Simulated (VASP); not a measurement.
Write the native input for VASP 6.6.1 that does the following.

```yaml
Task: single point
Functional: LDA
Potentials_or_basis: VASP PAW LDA potentials, release 64 (Na_pv, F)
Cutoff: 600 eV
k_mesh: 10 × 10 × 10
Occupations: gaussian, width 0.02 eV
Spin: no spin polarisation
Dipole_correction: no
Further_INCAR_settings: ALGO = Normal; EDIFF = 1e-06; NBANDS = 14
```

The structure of NaF lies in POSCAR:

```
NaF
1.0
    0.0000000000      2.2511314935      2.2511314935
    2.2511314935      0.0000000000      2.2511314935
    2.2511314935      2.2511314935      0.0000000000
Na F
1 1
Direct
    0.0000000000      0.0000000000      0.0000000000
    0.5000000000      0.5000000000      0.5000000000
```

One way to write it, as run:

INCAR

```
SYSTEM = NaF
PREC = Accurate ; ENCUT = 600
EDIFF = 1E-6 ; ISMEAR = 0
SIGMA = 0.02 ; LREAL = .FALSE.
LASPH = .TRUE. ; NELM = 120
ALGO = Normal ; ISIF = 2
LWAVE = .FALSE. ; LCHARG = .TRUE.
LELF = .TRUE. ; LVHAR = .TRUE.
NBANDS = 14 ; GGA_COMPAT = .FALSE.
```

KPOINTS

```
Automatic mesh
0
G
  10 10 10
  0 0 0
```

Potentials or basis: VASP PAW LDA potentials, release 64 (Na_pv, F).

The run is started by

```bash
$ cat potpaw_LDA.64/Na_pv/POTCAR potpaw_LDA.64/F/POTCAR > POTCAR
$ mpirun -np 1 vasp_std > vasp.out
```

It gave:

The pressure is -0.1 GPa. The band gap on the k mesh is 6.44 eV.

It took 10 s on 1 thread of Intel Xeon 8481C (shared host), peak memory 0.14 GiB.
